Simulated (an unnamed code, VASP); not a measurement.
## One calculation of Be4H7, two programs

The input INCAR:

```
  ALGO = Normal
  EDIFF = 1E-7
  EDIFFG = -0.04
  ENCUT = 600
  GGA = PE
  GGA_COMPAT = False
  IBRION = 2
  ISIF = 3
  ISMEAR = 0
  LASPH = True
  LCHARG = False
  LREAL = False
  LWAVE = False
  NELM = 120
  NELMIN = 4
  NSW = 90
  PREC = Accurate
  SIGMA = 0.1
```

The input KPOINTS:

```
k-points
0
Gamma
  6 6 4
```

The input POSCAR:

```
Be4H7
1.0
    1.9365470000     -6.3483603800      0.0000000000
    1.9365470000      6.3483603800      0.0000000000
    0.0000000000      0.0000000000      4.0285632600
Be H
4 7
Direct
    0.0940261200      0.9059738800      0.5000000000
    0.9059738800      0.0940261200      0.5000000000
    0.1949989000      0.8050011000      0.0000000000
    0.8050011000      0.1949989000      0.0000000000
    0.0000000000      0.0000000000      0.5000000000
    0.1445125100      0.8554874900      0.7500000000
    0.1445125100      0.8554874900      0.2500000000
    0.8554874900      0.1445125100      0.7500000000
    0.8554874900      0.1445125100      0.2500000000
    0.0000000000      0.5000000000      0.0000000000
    0.5000000000      0.0000000000      0.0000000000
```

Input for the unnamed code:

```yaml
crystal:
  lattice:
    - [1.936547, -6.34836038, 0.0]
    - [1.936547, 6.34836038, 0.0]
    - [0.0, 0.0, 4.02856326]
  atoms:
    - { symbol: Be, position: [0.09402612, 0.90597388, 0.5] }
    - { symbol: Be, position: [0.90597388, 0.09402612, 0.5] }
    - { symbol: Be, position: [0.1949989, 0.8050011, 0.0] }
    - { symbol: Be, position: [0.8050011, 0.1949989, 0.0] }
    - { symbol: H, position: [0.0, 0.0, 0.5] }
    - { symbol: H, position: [0.14451251, 0.85548749, 0.75] }
    - { symbol: H, position: [0.14451251, 0.85548749, 0.25] }
    - { symbol: H, position: [0.85548749, 0.14451251, 0.75] }
    - { symbol: H, position: [0.85548749, 0.14451251, 0.25] }
    - { symbol: H, position: [0.0, 0.5, 0.0] }
    - { symbol: H, position: [0.5, 0.0, 0.0] }
basis:
  ecutwfc: 420
kpoints:
  mp_grid: { grid: [6, 6, 4] }
hamiltonian:
  xc: pbe
scf:
  occupations: { method: gaussian, width: 0.1 }
  lower_state_search: "off"
output:
  forces: true
  stress: true
  eigenvalues: true
relax:
  adjacent_minimum: "off"
  f_tol: 0.04
  max_steps: 70
  cell: { stress_tol: 0.4 }
```

Alike in both runs: task relaxation of cell and atoms; functional PBE; k mesh 6 × 6 × 4; occupations gaussian, width 0.1 eV; no spin polarisation.

```csv
,VASP,unnamed code
version,VASP 6.6.1,unnamed code
potentials or method,"VASP PAW PBE potentials, release 64 (Be, H)","scalar-relativistic, plane waves, PAW"
plane-wave cutoff (eV),600,420
valence electrons in the cell,15,15
```

VASP gave:

| Property | Result |
| --- | --- |
| gap on the k mesh at the Fermi level, each at its own relaxed structure (eV) | none |
| relaxed volume (Å³/atom) | 13.64 |
| relaxed length of the cell vector where the two differ most in proportion (Å) | 7.704 |

Task: Which values does the unnamed code return?

Result: gap on the k mesh at the Fermi level, each at its own relaxed structure (eV): none; relaxed volume (Å³/atom): 13.55; relaxed length of the cell vector where the two differ most in proportion (Å): 7.712.

A gap of «none» marks a metal or a gap that the smearing closes.

The k mesh is coarse, so the values compare programs but aren't converged. Noted on VASP's run: the volume moved by over 15 %.

Time and hardware:

- unnamed code: 54 s of wall time on 1 thread of an Arm Neoverse V1, started by `dft run input.yaml --threads 1 --pin off --max-ram 2560MiB --backend cpu --events-out ev --progress --plain --runs-dir out`.

Each run was timed once on a host shared with other jobs, which can slow it. The unnamed code's time covers its whole relaxation, of 9 steps. The unnamed code was a development build.
